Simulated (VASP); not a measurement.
Write the native input for VASP 6.6.1 that does the following.

| Item | Value |
| --- | --- |
| Task | single point |
| Functional | PBE |
| Potentials or basis | VASP PAW PBE potentials, release 64 (Zn, O) |
| Cutoff | 600 eV |
| k mesh | 5 × 5 × 5 |
| Occupations | gaussian, width 0.2 eV |
| Spin | no spin polarisation |
| Dipole correction | no |
| Further INCAR settings | ALGO = Normal; EDIFF = 1e-06; NBANDS = 29 |

The structure of Zn3O lies in POSCAR:

```
Zn3O
1.0
    0.0000000000      3.0197584018      3.0197584018
    3.0197584018      0.0000000000      3.0197584018
    3.0197584018      3.0197584018      0.0000000000
Zn O
3 1
Direct
    0.2500000000      0.2500000000      0.2500000000
    0.7500000000      0.7500000000      0.7500000000
    0.0000000000      0.0000000000      0.0000000000
    0.5000000000      0.5000000000      0.5000000000
```

The cell was generated, and may not be a known phase.

The input as run:

INCAR

```
SYSTEM = Zn3O
PREC = Accurate
ENCUT = 600
EDIFF = 1E-6
ISMEAR = 0
SIGMA = 0.2
LREAL = .False.
LASPH = .True.
NELM = 120
ALGO = Normal
ISIF = 2
LWAVE = .False.
LCHARG = .True.
GGA = PE
LELF = .True.
LVHAR = .True.
NBANDS = 29
GGA_COMPAT = .False.
```

KPOINTS

```
regular mesh
0
Gamma
  5 5 5
  0 0 0
```

Potentials or basis: VASP PAW PBE potentials, release 64 (Zn, O).

Launch:

```bash
$ cat potpaw_PBE.64/Zn/POTCAR potpaw_PBE.64/O/POTCAR > POTCAR
$ mpirun -np 1 vasp_std > vasp.out
```

Results of the run:

```yaml
Pressure: 0.8 GPa
Band_gap_on_the_k_mesh: zero (bands 21 and 22 overlap by 3.11 eV)
```

Caveat: the k points lie up to 0.36 Å⁻¹ apart, too coarse for converged energies and pressures of a metal.

It took 29 s on 1 thread of Intel(R) Xeon(R) Processor (Emerald Rapids), with other jobs on the host, peak memory 0.2 GiB.
